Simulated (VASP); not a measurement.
# InW4S8 in VASP: single point with PBE

Aim: the single point of InW4S8 with PBE.

Program: VASP 6.6.1. These are calculated values, not measurements. Logs are shortened: lines on timing, memory, paths and dates and some standing lists are left out, and cuts for length are marked.

## 1. The cell of the first run

The cell holds a slab with vacuum, 13 atoms: a = 6.360 Å, b = 6.360 Å, c = 14.150 Å, α = 90.00°, β = 90.00°, γ = 120.00°.

## 2. Single point, PBE, collinear spin, zero start

File INCAR:

```
PREC = Accurate
ENCUT = 400
EDIFF = 1E-6
ISMEAR = -1
SIGMA = 0.02
LREAL = F
LASPH = T
NELM = 200
ALGO = Normal
ISIF = 2
LWAVE = F
LCHARG = T
ISPIN = 2
MAGMOM = 0 0 0 0 0 0 0 0 0 0 0 0 0
LORBIT = 11
LMAXMIX = 4
GGA = PE
LELF = T
LVHAR = T
NBANDS = 74
GGA_COMPAT = F
NELMDL = -8
```

File KPOINTS:

```
regular mesh
0
Gamma
  3 3 1
```

File POSCAR:

```
InW4S8
1.0
    6.3600000000      0.0000000000      0.0000000000
   -3.1800000000      5.5079220000      0.0000000000
    0.0000000000      0.0000000000     14.1500000000
W S In
4 8 1
Direct
    0.0028789803      0.0048582750      0.1796874205
    0.0081494850      0.5142527436      0.1800708127
    0.5036251870      0.0063742733      0.1801407774
    0.5070098024      0.5142541960      0.1800713781
    0.3398766196      0.1775513524      0.2918853004
    0.3389628369      0.1772552335      0.0690423322
    0.3389396628      0.6769761809      0.2932732155
    0.3390793310      0.6772303602      0.0677602827
    0.8385857126      0.1775286578      0.2918803534
    0.8392043937      0.1772688502      0.0690465724
    0.8381673315      0.6754117070      0.2934069965
    0.8382158818      0.6755144681      0.0673985866
    0.0104219161      0.0199450900      0.4547105300
```

Potentials or basis: VASP PAW PBE potentials, release 64 (W_sv, S, In_d).

Command:

```bash
$ cat potpaw_PBE.64/W_sv/POTCAR potpaw_PBE.64/S/POTCAR potpaw_PBE.64/In_d/POTCAR > POTCAR
$ mpirun -np 1 vasp_std > vasp.out
```

OUTCAR:

```text
PREC = Accurate
   ENCUT = 400
   EDIFF = 1E-6
   ISMEAR = -1
   LREAL = F
   LASPH = T
   NELM = 200
   ISIF = 2
   ISPIN = 2
   LORBIT = 11
   GGA = PE
   NELMDL = -8

 ion  position               nearest neighbor table
   1  0.003  0.005  0.180-  12 2.41  10 2.42   6 2.42  11 2.43   9 2.44   5 2.44   4 3.14   2 3.14
                             3 3.18   3 3.18   2 3.22   4 3.22
   2  0.008  0.514  0.180-   8 2.42  12 2.42   7 2.43  11 2.43  10 2.43   9 2.44   1 3.14   3 3.14
                             4 3.17   4 3.19   3 3.22   1 3.22
   3  0.504  0.006  0.180-   8 2.41   7 2.42   6 2.43  10 2.43   5 2.43   9 2.43   2 3.14   4 3.14
                             1 3.18   1 3.18   4 3.22   2 3.22
   4  0.507  0.514  0.180-   8 2.42  12 2.42   7 2.43  11 2.43   6 2.43   5 2.44   1 3.14   3 3.14
                             2 3.17   2 3.19   3 3.22   1 3.22
   5  0.340  0.178  0.292-   3 2.43   4 2.44   1 2.44  13 2.93
   6  0.339  0.177  0.069-   1 2.42   3 2.43   4 2.43
   7  0.339  0.677  0.293-   3 2.42   2 2.43   4 2.43
   8  0.339  0.677  0.068-   3 2.41   4 2.42   2 2.42
   9  0.839  0.178  0.292-   3 2.43   2 2.44   1 2.44  13 2.93
  10  0.839  0.177  0.069-   1 2.42   3 2.43   2 2.43
  11  0.838  0.675  0.293-   1 2.43   2 2.43   4 2.43  13 2.97
  12  0.838  0.676  0.067-   1 2.41   2 2.42   4 2.42
  13  0.010  0.020  0.455-   9 2.93   5 2.93  11 2.97

  LATTYP: Found a hexagonal cell.
 ALAT       =     6.3600000000
 C/A-ratio  =     2.2248427673

  Lattice vectors:

 A1 = (   6.3600000000,   0.0000000000,   0.0000000000)
 A2 = (  -3.1800000000,   5.5079220000,   0.0000000000)
 A3 = (   0.0000000000,   0.0000000000,  14.1500000000)

Analysis of symmetry for initial positions (statically):
=====================================================================
 Subroutine PRICEL returns:
 Original cell was already a primitive cell.

 Routine SETGRP: Setting up the symmetry group for a
 hexagonal supercell.

 Subroutine GETGRP returns: Found  1 space group operations
 (whereof  1 operations were pure point group operations)
 out of a pool of 24 trial point group operations.

The static configuration has the point symmetry C_1 .

Analysis of symmetry for dynamics (positions and initial velocities):
=====================================================================
 Subroutine PRICEL returns:
 Original cell was already a primitive cell.

 Routine SETGRP: Setting up the symmetry group for a
 hexagonal supercell.

 Subroutine GETGRP returns: Found  1 space group operations
 (whereof  1 operations were pure point group operations)
 out of a pool of 24 trial point group operations.

The dynamic configuration has the point symmetry C_1 .

Analysis of structural, dynamic, and magnetic symmetry:
=====================================================================
 Subroutine PRICEL returns:
 Original cell was already a primitive cell.

 Routine SETGRP: Setting up the symmetry group for a
 hexagonal supercell.

 Subroutine GETGRP returns: Found  1 space group operations
 (whereof  1 operations were pure point group operations)
 out of a pool of 24 trial point group operations.

The overall configuration has the point symmetry C_1 .

 Subroutine INISYM returns: Found  1 space group operations
 (whereof  1 operations are pure point group operations),
 and found     1 'primitive' translations

----------------------------------------------------------------------------------------

                                     Primitive cell

  volume of cell :     495.6799

  direct lattice vectors                    reciprocal lattice vectors
     6.360000000  0.000000000  0.000000000     0.157232704  0.090778337  0.000000000
    -3.180000000  5.507922000  0.000000000     0.000000000  0.181556674  0.000000000
     0.000000000  0.000000000 14.150000000     0.000000000  0.000000000  0.070671378

  length of vectors
     6.360000000  6.360000374 14.150000000     0.181556685  0.181556674  0.070671378

  position of ions in fractional coordinates (direct lattice)
     0.002878980  0.004858275  0.179687421
     0.008149485  0.514252744  0.180070813
     0.503625187  0.006374273  0.180140777
     0.507009802  0.514254196  0.180071378
[... 78 lines left out ...]
   LREAL  =      F    real-space projection
   EDIFFG = 0.1E-04   stopping-criterion for IOM
   NSW    =      0    number of steps for IOM
   IBRION =     -1    ionic relax: 0-MD 1-quasi-New 2-CG
   NFREE  =      0    steps in history (QN), initial steepest desc. (CG)
   ISIF   =      2    stress and relaxation
   ISYM   =      2    0-nonsym 1-usesym 2-fastsym
   POTIM  = 0.5000    time-step for ionic-motion
   TEBEG  =    0.0;   TEEND  =   0.0 temperature during run
   PSTRESS=    0.0 pullay stress
   NELECT =     117.0000    total number of electrons
   NUPDOWN=      -1.0000    fix difference up-down
   EMIN   =  10.00;   EMAX   =-10.00  energy-range for DOS
   EFERMI =   0.00;   METHOD = LEGACY
   ISMEAR =    -1;   SIGMA  =   0.02  broadening in eV -4-tet -1-fermi 0-gaus
   EFERMI_NEDOS =   21; number of points for ismear=-14 and -15
   IALGO  =     38    algorithm
   IMIX   =      4    mixing-type and parameters
     AMIX     =   0.40;   BMIX     =  1.00
     AMIX_MAG =   1.60;   BMIX_MAG =  1.00
  volume/ion in A,a.u.               =      38.13       257.31
  Fermi-wavevector in a.u.,A,eV,Ry     =   1.011742  1.911915 13.927214  1.023621
  Thomas-Fermi vector in A             =   2.144810
   LORBIT       =     11    0 simple, 1 ext, 2 COOP (PROOUT), +10 PAW based schemes
   GGA     = PE    functional components
   LHFCALC =     F    Hartree Fock is set to
   AEXX    =    0.0000 exact exchange contribution
   IVDW    =     0    specifies the selected vdW correction
   LEPSILON=     F    determine dielectric tensor
   LRPA    =     F    only Hartree local field effects (RPA)
 spin polarized calculation
  energy-cutoff  :      400.00
  volume of cell :      495.68
 maximum number of plane-waves:      9029
 NGX is ok and might be reduce to    42
   NGX = 21   NGY = 21   NGZ = 47

 number of electron     116.9999988 magnetization       0.0000025

 number of electron     116.9999988 magnetization      -0.0000045

 Free energy of the ion-electron system (eV)
  ---------------------------------------------------
  ext. energy  EPLUGINS =         0.00000000
  ---------------------------------------------------
  free energy    TOTEN  =       -95.86026681 eV

  energy without entropy =      -95.85366988  energy(sigma->0) =      -95.85696834

 E-fermi :   2.5532     XC(G=0):  -6.1903

 val. band max:        2.4856414945   @ k =   0.3333   0.3333   0.0000
 cond. band min:       2.5718315403   @ k =   0.3333   0.3333   0.0000
 fundamental gap:      0.0861900457
 Fermi energy:         2.5532198161

 spin component 1

 k-point     1 :       0.0000    0.0000    0.0000
  band No.  band energies     occupation
      1     -73.1688      1.00000
      2     -73.1564      1.00000
      3     -73.1511      1.00000
      4     -73.1282      1.00000
      5     -37.5759      1.00000
      6     -37.5655      1.00000
[... 354 lines left out ...]
     69       3.7902      0.00000
     70       4.1420      0.00000
 Fermi energy:         2.5532198161

 spin component 2

 k-point     1 :       0.0000    0.0000    0.0000
  band No.  band energies     occupation
      1     -73.1688      1.00000
      2     -73.1564      1.00000
      3     -73.1511      1.00000
      4     -73.1282      1.00000
      5     -37.5759      1.00000
      6     -37.5655      1.00000
[... 354 lines left out ...]
     69       3.7902      0.00000
     70       4.1420      0.00000
 [bands above 70 left out]

------------------------ aborting loop because EDIFF is reached ----------------------------------------

  FORCE on cell =-STRESS in cart. coord.  units (eV):
  Direction    XX          YY          ZZ          XY          YZ          ZX
  --------------------------------------------------------------------------------------
  -------------------------------------------------------------------------------------
  Total        0.6468823      0.7645347     -0.1161986     -0.0013440     -0.0251595     -0.0001985
  in kB        2.0909061      2.4711917     -0.3755865     -0.0043442     -0.0813226     -0.0006415
  external PRESSURE =       1.3955038 kB  Pullay stress =       0.0000000 kB

 VOLUME and BASIS-vectors are now :
 -----------------------------------------------------------------------------
  energy-cutoff  :      400.00
  volume of cell :      495.68
      direct lattice vectors                 reciprocal lattice vectors
     6.360000000  0.000000000  0.000000000     0.157232704  0.090778337  0.000000000
    -3.180000000  5.507922000  0.000000000     0.000000000  0.181556674  0.000000000
     0.000000000  0.000000000 14.150000000     0.000000000  0.000000000  0.070671378

 POSITION                                       TOTAL-FORCE (eV/Angst)
 -----------------------------------------------------------------------------------
      0.00286      0.02676      2.54258         0.001505      0.010206      0.003575
     -1.58349      2.83246      2.54800         0.017039     -0.015228     -0.009420
      3.18279      0.03511      2.54899         0.001906      0.028975     -0.003150
      1.58925      2.83247      2.54801        -0.015830     -0.015629     -0.009697
      1.59700      0.97794      4.13018        -0.000469     -0.004127      0.002571
      1.59213      0.97631      0.97695        -0.000868      0.005303     -0.001309
      0.00287      3.72873      4.14982         0.000014     -0.002281      0.009260
      0.00295      3.73013      0.95881        -0.000824     -0.008738     -0.003383
      4.76886      0.97781      4.13011        -0.001399     -0.003158      0.002955
      4.77363      0.97638      0.97701        -0.000016      0.004098     -0.001794
      3.18294      3.72012      4.15171        -0.000507     -0.006273      0.010598
      3.18292      3.72068      0.95369        -0.000435      0.003814     -0.010714
      0.00286      0.10986      6.43415        -0.000118      0.003038      0.010508
 -----------------------------------------------------------------------------------
    total drift:                                0.000233      0.001284      0.002230

  FREE ENERGIE OF THE ION-ELECTRON SYSTEM (eV)
  ---------------------------------------------------
  free  energy   TOTEN  =       -95.8602668065 eV

  energy  without entropy=      -95.8536698759  energy(sigma->0) =      -95.85696834

 total charge

# of ion       s       p       d       tot
------------------------------------------
    1        2.312   6.313   3.366  11.991
    2        2.312   6.310   3.364  11.986
    3        2.312   6.313   3.369  11.994
    4        2.312   6.310   3.364  11.986
    5        1.348   2.378   0.000   3.725
    6        1.357   2.355   0.000   3.712
    7        1.356   2.362   0.000   3.719
    8        1.358   2.353   0.000   3.712
    9        1.348   2.378   0.000   3.725
   10        1.357   2.355   0.000   3.712
   11        1.351   2.374   0.000   3.724
   12        1.358   2.354   0.000   3.712
   13        1.156   0.221   9.848  11.225
--------------------------------------------------
tot         21.238  44.375  23.311  88.924

 magnetization (x)

# of ion       s       p       d       tot
------------------------------------------
    1       -0.000   0.000  -0.000  -0.000
    2       -0.000   0.000  -0.000  -0.000
    3       -0.000   0.000  -0.000  -0.000
    4       -0.000  -0.000  -0.000  -0.000
    5       -0.000   0.000   0.000   0.000
    6        0.000   0.000   0.000   0.000
    7        0.000   0.000   0.000   0.000
    8        0.000   0.000   0.000   0.000
    9        0.000   0.000   0.000   0.000
   10       -0.000   0.000   0.000   0.000
   11       -0.000   0.000   0.000   0.000
   12        0.000   0.000   0.000   0.000
   13        0.000  -0.000   0.000   0.000
--------------------------------------------------
tot          0.000   0.000  -0.000  -0.000
```

Run time: 14 min. Hardware: 1 thread of Oxide Virtual Turin-like, shared host; peak memory 0.58 GiB.

Results:

```yaml
Free_energy: -95.8603 eV
Largest_force: 0.029 eV/Å
Net_moment: 0.00 μB per cell
Valence_electrons_inside_the_program's_atomic_spheres: W 11.99; S 3.73, 3.71, 3.72 (each value once); In 11.22
```

Forces on the atoms (eV/Å):
```
W    0.002  0.010  0.004
W    0.017 -0.015 -0.009
W    0.002  0.029 -0.003
W   -0.016 -0.016 -0.010
S    0.000 -0.004  0.003
S   -0.001  0.005 -0.001
S    0.000 -0.002  0.009
S   -0.001 -0.009 -0.003
S   -0.001 -0.003  0.003
S    0.000  0.004 -0.002
S   -0.001 -0.006  0.011
S    0.000  0.004 -0.011
In   0.000  0.003  0.011
```

Caveat: the k points lie up to 0.38 Å⁻¹ apart; there is no dipole correction, which matters where the two faces differ; no moment was typed at the start, so none could form; spin-orbit coupling is left out, which moves the levels of the heavy elements.
